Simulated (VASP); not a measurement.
# ZrS (zincblende type) (F-43m) in VASP: notebook

Runs on ZrS (zincblende type). Level: PBE. Tasks: single point.

Everything below comes from runs of VASP 6.6.1. Logs are shortened: lines on timing, memory, paths and dates and some standing lists are left out, and cuts for length are marked.

**1. The cell of the first run**

The structure is cubic, space group F-43m (No. 216). The conventional cell has a = 5.336 Å, b = 5.336 Å, c = 5.336 Å, α = 90.00°, β = 90.00°, γ = 90.00°. Within 3.1 Å of Zr (site symmetry -43m) lie 4 S at 2.31 Å. Within 3.1 Å of S (site symmetry -43m) lie 4 Zr at 2.31 Å.

**2. Single point, PBE (18.99 Å³/atom)**

Input file INCAR:

```
SYSTEM = ZrS
  PREC = Accurate
  ENCUT = 500
  EDIFF = 1E-6
  ISMEAR = -1
  SIGMA = 0.05
  LREAL = .False.
  LASPH = .True.
  NELM = 120
  ALGO = Normal
  ISIF = 2
  LWAVE = .False.
  LCHARG = .False.
  GGA = PE
  NBANDS = 16
  GGA_COMPAT = .False.
```

Input file KPOINTS:

```
regular mesh
0
Gamma
  13 13 13
  0 0 0
```

Input file POSCAR:

```
ZrS
1.0
    0.0000000000      2.6677687756      2.6677687756
    2.6677687756      0.0000000000      2.6677687756
    2.6677687756      2.6677687756      0.0000000000
Zr S
1 1
Direct
    0.0000000000      0.0000000000      0.0000000000
    0.2500000000      0.2500000000      0.2500000000
```

Potentials or basis: VASP PAW PBE potentials, release 64 (Zr_sv, S).

Run with:

```sh
$ cat potpaw_PBE.64/Zr_sv/POTCAR potpaw_PBE.64/S/POTCAR > POTCAR
$ mpirun -np 1 vasp_std > vasp.out
```

OUTCAR:

```text
SYSTEM = ZrS
   PREC = Accurate
   ENCUT = 500
   EDIFF = 1E-6
   ISMEAR = -1
   LREAL = .False.
   LASPH = .True.
   NELM = 120
   ISIF = 2
   GGA = PE

 ion  position               nearest neighbor table
   1  0.000  0.000  0.000-   2 2.31   2 2.31   2 2.31   2 2.31
   2  0.250  0.250  0.250-   1 2.31   1 2.31   1 2.31   1 2.31

  LATTYP: Found a face centered cubic cell.
 ALAT       =     5.3355375512

  Lattice vectors:

 A1 = (   0.0000000000,   2.6677687756,   2.6677687756)
 A2 = (   2.6677687756,   0.0000000000,   2.6677687756)
 A3 = (   2.6677687756,   2.6677687756,   0.0000000000)

Analysis of symmetry for initial positions (statically):
=====================================================================
 Subroutine PRICEL returns:
 Original cell was already a primitive cell.

 Routine SETGRP: Setting up the symmetry group for a
 face centered cubic supercell.

 Subroutine GETGRP returns: Found 24 space group operations
 (whereof 24 operations were pure point group operations)
 out of a pool of 48 trial point group operations.

The static configuration has the point symmetry T_d .

Analysis of symmetry for dynamics (positions and initial velocities):
=====================================================================
 Subroutine PRICEL returns:
 Original cell was already a primitive cell.

 Routine SETGRP: Setting up the symmetry group for a
 face centered cubic supercell.

 Subroutine GETGRP returns: Found 24 space group operations
 (whereof 24 operations were pure point group operations)
 out of a pool of 48 trial point group operations.

The dynamic configuration has the point symmetry T_d .

 Subroutine INISYM returns: Found 24 space group operations
 (whereof 24 operations are pure point group operations),
 and found     1 'primitive' translations

----------------------------------------------------------------------------------------

                                     Primitive cell

  volume of cell :      37.9730

  direct lattice vectors                    reciprocal lattice vectors
     0.000000000  2.667768776  2.667768776    -0.187422540  0.187422540  0.187422540
     2.667768776  0.000000000  2.667768776     0.187422540 -0.187422540  0.187422540
     2.667768776  2.667768776  0.000000000     0.187422540  0.187422540 -0.187422540

  length of vectors
     3.772794784  3.772794784  3.772794784     0.324625362  0.324625362  0.324625362

[... 73 lines left out ...]
   ICHARG =      2    charge: 1-file 2-atom 10-const
   ISPIN  =      1    spin polarized calculation?
   LNONCOLLINEAR =      F non collinear calculations
   LSORBIT =      F    spin-orbit coupling
   LASPH  =      T    aspherical Exc in radial PAW
   ENCUT  =  500.0 eV  36.75 Ry    6.06 a.u.   6.88  6.88  6.88*2*pi/ulx,y,z
   NELM   =    120;   NELMIN=  2; NELMDL= -5     # of ELM steps
   EDIFF  = 0.1E-05   stopping-criterion for ELM
   LREAL  =      F    real-space projection
   EDIFFG = 0.1E-04   stopping-criterion for IOM
   NSW    =      0    number of steps for IOM
   IBRION =     -1    ionic relax: 0-MD 1-quasi-New 2-CG
   NFREE  =      0    steps in history (QN), initial steepest desc. (CG)
   ISIF   =      2    stress and relaxation
   ISYM   =      2    0-nonsym 1-usesym 2-fastsym
   POTIM  = 0.5000    time-step for ionic-motion
   TEBEG  =    0.0;   TEEND  =   0.0 temperature during run
   PSTRESS=    0.0 pullay stress
   NELECT =      18.0000    total number of electrons
   NUPDOWN=      -1.0000    fix difference up-down
   EMIN   =  10.00;   EMAX   =-10.00  energy-range for DOS
   EFERMI =   0.00;   METHOD = LEGACY
   ISMEAR =    -1;   SIGMA  =   0.05  broadening in eV -4-tet -1-fermi 0-gaus
   EFERMI_NEDOS =   21; number of points for ismear=-14 and -15
   IALGO  =     38    algorithm
   IMIX   =      4    mixing-type and parameters
     AMIX     =   0.40;   BMIX     =  1.00
     AMIX_MAG =   1.60;   BMIX_MAG =  1.00
  volume/ion in A,a.u.               =      18.99       128.13
  Fermi-wavevector in a.u.,A,eV,Ry     =   1.276461  2.412161 22.168682  1.629352
  Thomas-Fermi vector in A             =   2.409116
   LORBIT       =      0    0 simple, 1 ext, 2 COOP (PROOUT), +10 PAW based schemes
   GGA     = PE    functional components
   LHFCALC =     F    Hartree Fock is set to
   AEXX    =    0.0000 exact exchange contribution
   IVDW    =     0    specifies the selected vdW correction
   LEPSILON=     F    determine dielectric tensor
   LRPA    =     F    only Hartree local field effects (RPA)
 non-spin polarized calculation
  energy-cutoff  :      500.00
  volume of cell :       37.97
 maximum number of plane-waves:       974
   NGX = 13   NGY = 13   NGZ = 13

 number of electron      18.0000001 magnetization

 Free energy of the ion-electron system (eV)
  ---------------------------------------------------
  ext. energy  EPLUGINS =         0.00000000
  ---------------------------------------------------
  free energy    TOTEN  =       -13.81102820 eV

  energy without entropy =      -13.79701345  energy(sigma->0) =      -13.80402083

 E-fermi :   9.5298     XC(G=0): -10.8095

 val. band max:        9.5020745162   @ k =  -0.0769   0.0769   0.0000
 cond. band min:       9.5423049982   @ k =   0.0769   0.0769   0.0000
 fundamental gap:      0.0402304821
 Fermi energy:         9.5298381452

 k-point     1 :       0.0000    0.0000    0.0000
  band No.  band energies     occupation
      1     -39.6344      2.00000
      2     -17.7827      2.00000
      3     -17.7827      2.00000
      4     -17.7827      2.00000
      5      -5.9843      2.00000
      6       3.4406      2.00000
[... 433 lines left out ...]
      3     -17.8726      2.00000
      4     -17.8496      2.00000
      5      -4.9832      2.00000
      6       3.1502      2.00000
[... 8 lines left out ...]
     15      17.6781      0.00000
     16      19.2211      0.00000

 [... further k-points ...]
[... 5 lines left out ...]
  --------------------------------------------------------------------------------------
  -------------------------------------------------------------------------------------
  Total        7.5627248      7.5627248      7.5627248     -0.0000000     -0.0000000      0.0000000
  in kB      319.0908347    319.0908347    319.0908347     -0.0000000     -0.0000000      0.0000000
  external PRESSURE =     319.0908347 kB  Pullay stress =       0.0000000 kB

 VOLUME and BASIS-vectors are now :
 -----------------------------------------------------------------------------
  energy-cutoff  :      500.00
  volume of cell :       37.97
      direct lattice vectors                 reciprocal lattice vectors
     0.000000000  2.667768776  2.667768776    -0.187422540  0.187422540  0.187422540
     2.667768776  0.000000000  2.667768776     0.187422540 -0.187422540  0.187422540
     2.667768776  2.667768776  0.000000000     0.187422540  0.187422540 -0.187422540

 POSITION                                       TOTAL-FORCE (eV/Angst)
 -----------------------------------------------------------------------------------
      0.00000      0.00000      0.00000         0.000000     -0.000000     -0.000000
      1.33388      1.33388      1.33388        -0.000000      0.000000      0.000000
 -----------------------------------------------------------------------------------
    total drift:                               -0.000000     -0.000000     -0.000000

  FREE ENERGIE OF THE ION-ELECTRON SYSTEM (eV)
  ---------------------------------------------------
  free  energy   TOTEN  =       -13.8110282019 eV

  energy  without entropy=      -13.7970134515  energy(sigma->0) =      -13.80402083
```

OSZICAR:

```text
N       E                     dE             d eps       ncg     rms          rms(c)
DAV:   1     0.125257572116E+03    0.12526E+03   -0.93202E+03  2688   0.106E+03
DAV:   2    -0.892013617106E+01   -0.13418E+03   -0.12898E+03  3552   0.276E+02
DAV:   3    -0.145099440456E+02   -0.55898E+01   -0.55476E+01  4264   0.499E+01
DAV:   4    -0.146076814115E+02   -0.97737E-01   -0.97702E-01  3488   0.636E+00
DAV:   5    -0.146098890064E+02   -0.22076E-02   -0.22076E-02  4064   0.742E-01    0.224E+01
DAV:   6    -0.138201965101E+02    0.78969E+00   -0.15897E+00  3216   0.921E+00    0.110E+01
DAV:   7    -0.138102429945E+02    0.99535E-02   -0.22621E-01  3968   0.305E+00    0.406E+00
DAV:   8    -0.138113004488E+02   -0.10575E-02   -0.35022E-02  3216   0.145E+00    0.193E-01
DAV:   9    -0.138109839175E+02    0.31653E-03   -0.16501E-03  3416   0.358E-01    0.136E-01
DAV:  10    -0.138110379718E+02   -0.54054E-04   -0.27747E-04  3496   0.126E-01    0.104E-01
DAV:  11    -0.138110280259E+02    0.99459E-05   -0.78307E-05  3640   0.698E-02    0.107E-02
DAV:  12    -0.138110282019E+02   -0.17608E-06   -0.33015E-06  3288   0.168E-02
   1 F= -.13811028E+02 E0= -.13804021E+02  d E =-.140148E-01
```

It took 78 s on 1 thread of Intel Xeon (Emerald Rapids), shared host; peak memory 0.19 GiB.

What came out:

| Quantity | Value |
| --- | --- |
| Free energy | -13.8110 eV |
| Pressure | 31.9 GPa |
| Band gap on the k mesh | zero (bands 9 and 10 overlap by 1.07 eV) |

Caveat: the cell stands under pressure.

**3. Single point, PBE (14.24 Å³/atom)**

This run uses another cell than the first one, of 14.24 Å³/atom.

Input file INCAR:

```
PREC = Accurate
ENCUT = 500
EDIFF = 1E-6
ISMEAR = -1
SIGMA = 0.05
LREAL = False
LASPH = True
NELM = 120
ALGO = Normal
ISIF = 2
LWAVE = False
LCHARG = False
GGA = PE
NBANDS = 16
GGA_COMPAT = False
```

Input file KPOINTS:

```
Automatic mesh
0
Gamma
  13 13 13
```

Input file POSCAR:

```
ZrS
1.0
    0.0000000000      2.4238287896      2.4238287896
    2.4238287896      0.0000000000      2.4238287896
    2.4238287896      2.4238287896      0.0000000000
Zr S
1 1
Direct
    0.0000000000      0.0000000000      0.0000000000
    0.2500000000      0.2500000000      0.2500000000
```

Potentials or basis: VASP PAW PBE potentials, release 64 (Zr_sv, S).

Run with:

```sh
$ cat potpaw_PBE.64/Zr_sv/POTCAR potpaw_PBE.64/S/POTCAR > POTCAR
$ mpirun -np 1 vasp_std > vasp.out
```

Run time: 30 s. Hardware: 1 thread of Intel Xeon 8481C, shared host; peak memory 0.18 GiB.

It converged, with:

* Free energy: -9.6473 eV
* Pressure: 125.8 GPa
* Band gap on the k mesh: zero (bands 9 and 10 overlap by 1.52 eV)

Levels at points of the mesh, in eV from the Fermi level:
```tsv
k point	band 5	band 6	band 7	band 8	band 9	band 10	band 11	band 12	band 13	band 14
(0.00, 0.00, 0.00)	-16.15	-7.05	-7.05	-7.05	0.09	0.09	1.67	6.15	6.15	6.15
```

Caveat: the cell stands under pressure.

**4. Single point, PBE (9.49 Å³/atom)**

This run uses another cell than the first one, of 9.49 Å³/atom.

Input file INCAR:

```
ALGO     = Normal         # electronic algorithm
EDIFF    = 1E-6           # SCF threshold, eV
ENCUT    = 500            # plane-wave cutoff, eV
GGA      = PE             # functional
GGA_COMPAT= False        
ISIF     = 2              # what is computed and relaxed
ISMEAR   = -1             # smearing method
LASPH    = True           # aspherical terms in the spheres
LCHARG   = True           # write CHGCAR
LELF     = True           # ELF
LREAL    = False          # projectors in reciprocal space
LVHAR    = True         
LWAVE    = False          # write WAVECAR
NBANDS   = 16             # bands
NELM     = 120            # most SCF steps
PREC     = Accurate       # precision mode
SIGMA    = 0.05           # smearing width, eV
```

Input file KPOINTS:

```
k-points
0
Gamma
  13 13 13
```

Input file POSCAR:

```
ZrS
1.0
    0.0000000000      2.1174094804      2.1174094804
    2.1174094804      0.0000000000      2.1174094804
    2.1174094804      2.1174094804      0.0000000000
Zr S
1 1
Direct
    0.0000000000      0.0000000000      0.0000000000
    0.2500000000      0.2500000000      0.2500000000
```

Run with:

```sh
$ cat potpaw_PBE.64/Zr_sv/POTCAR potpaw_PBE.64/S/POTCAR > POTCAR
$ mpirun -np 1 vasp_std > vasp.out
```

Run time: 17 s. Hardware: 1 thread of Intel Xeon 8481C, shared host; peak memory 0.16 GiB.

Results (log left out):

```yaml
Free_energy: 5.3426 eV
Pressure: 452.1 GPa
Band_gap_on_the_k_mesh: zero (bands 9 and 10 overlap by 2.93 eV)
```

Levels at points of the mesh, in eV from the Fermi level:
| k point | band 5 | band 6 | band 7 | band 8 | band 9 | band 10 | band 11 | band 12 | band 13 | band 14 |
| --- | --- | --- | --- | --- | --- | --- | --- | --- | --- | --- |
| (0.00, 0.00, 0.00) | -15.49 | -8.36 | -8.36 | -8.36 | -0.41 | -0.41 | 3.60 | 7.63 | 7.63 | 7.63 |

Caveat: the cell stands under pressure.

**5. Single point, PBE (21.36 Å³/atom)**

This run uses another cell than the first one, of 21.36 Å³/atom.

Input file INCAR:

```
SYSTEM = ZrS
ALGO = Normal
EDIFF = 1E-6
ENCUT = 500
GGA = PE
GGA_COMPAT = .False.
ISIF = 2
ISMEAR = -1
LASPH = .True.
LCHARG = .True.
LELF = .True.
LREAL = .False.
LVHAR = .True.
LWAVE = .False.
NBANDS = 16
NELM = 120
PREC = Accurate
SIGMA = 0.05
```

Input file KPOINTS:

```
k-points
0
Gamma
  13 13 13
  0 0 0
```

Input file POSCAR:

```
ZrS
1.0
    0.0000000000      2.7745913369      2.7745913369
    2.7745913369      0.0000000000      2.7745913369
    2.7745913369      2.7745913369      0.0000000000
Zr S
1 1
Direct
    0.0000000000      0.0000000000      0.0000000000
    0.2500000000      0.2500000000      0.2500000000
```

Run with:

```sh
$ cat potpaw_PBE.64/Zr_sv/POTCAR potpaw_PBE.64/S/POTCAR > POTCAR
$ mpirun -np 1 vasp_std > vasp.out
```

Run time: 54 s. Hardware: 1 thread of Intel Xeon 8481C, shared host; peak memory 0.2 GiB.

Results (log left out):

| Quantity | Value |
| --- | --- |
| Free energy | -14.4365 eV |
| Pressure | 11.9 GPa |
| Band gap on the k mesh | zero (bands 9 and 10 overlap by 0.80 eV) |

Levels at points of the mesh, in eV from the Fermi level:
| k point | band 5 | band 6 | band 7 | band 8 | band 9 | band 10 | band 11 | band 12 | band 13 | band 14 |
| --- | --- | --- | --- | --- | --- | --- | --- | --- | --- | --- |
| (0.00, 0.00, 0.00) | -15.16 | -5.71 | -5.71 | -5.71 | 0.28 | 0.28 | 0.34 | 4.61 | 4.61 | 4.61 |

Caveat: the cell stands under pressure.

**6. The runs side by side**

```tsv
cell	gap on the mesh (eV)	pressure (GPa)
a = 3.773 Å, angles 60.0°, 2 atoms	none	31.9
a = 3.428 Å, angles 60.0°, 2 atoms	none	125.8
a = 2.994 Å, angles 60.0°, 2 atoms	none	452.1
a = 3.924 Å, angles 60.0°, 2 atoms	none	11.9
```

Alike in all rows: task single point; level PBE; potentials or basis VASP PAW PBE potentials, release 64 (Zr_sv, S); no spin polarisation; k mesh 13 × 13 × 13; cutoff (eV) 500; smearing fermi-dirac 0.05 eV.

Caveats: the cell stands under pressure.

Absolute energies hang on the potentials; compare differences alone.

The gap in the log of VASP goes by the Fermi energy; the results here count the filled bands.